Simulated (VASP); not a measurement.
A run of VASP 6.6.1 is set up as follows.

The input POSCAR:

```
CdS
1.0
    4.2229049764      0.0000000000      0.0000000000
   -2.1114524882      3.6571429873      0.0000000000
    0.0000000000      0.0000000000     24.6000000000
Cd S
1 1
Direct
    0.3333333333      0.6666666667      0.3333015804
    0.6666666667      0.3333333333      0.3333650863
```

Contents of INCAR.step1:

```
SYSTEM = CdS
ALGO = Normal
DIPOL = 0.5 0.5 0.333
EDIFF = 1E-5
ENCUT = 440
GGA = PE
GGA_COMPAT = .FALSE.
IDIPOL = 3
ISMEAR = 0
LASPH = .TRUE.
LCHARG = .FALSE.
LDIPOL = .TRUE.
LREAL = .FALSE.
LWAVE = .TRUE.
NBANDS = 16
NELM = 120
NELMDL = -8
PREC = Accurate
SIGMA = 0.01
```

INCAR.step2

```
SYSTEM = CdS
ALGO = Normal
DIPOL = 0.5 0.5 0.333
EDIFF = 1E-6
ENCUT = 440
GGA_COMPAT = .FALSE.
IDIPOL = 3
ISIF = 2
ISMEAR = 0
ISTART = 1
LASPH = .TRUE.
LCHARG = .FALSE.
LDIPOL = .TRUE.
LMIXTAU = .TRUE.
LREAL = .FALSE.
LWAVE = .FALSE.
METAGGA = R2SCAN
NBANDS = 16
NELM = 120
PREC = Accurate
SIGMA = 0.01
```

Contents of KPOINTS:

```
k-points
0
G
  12 12 1
  0 0 0
```

Potentials or basis: VASP PAW PBE potentials, release 64 (Cd, S).

Run with:

```bash
$ cat potpaw_PBE.64/Cd/POTCAR potpaw_PBE.64/S/POTCAR > POTCAR
$ cp INCAR.step1 INCAR
$ mpirun -np 1 vasp_std > vasp.out
$ cp INCAR.step2 INCAR
$ mpirun -np 1 vasp_std > vasp.out
```

**Question.** Estimate the band gap on the k mesh.

**Answer.** 2.15 eV.

Cost: the r2SCAN single point behind this (2 atoms in its input) took 6.9 min on one MPI rank of Intel Xeon 8481C. The host was shared with other jobs.
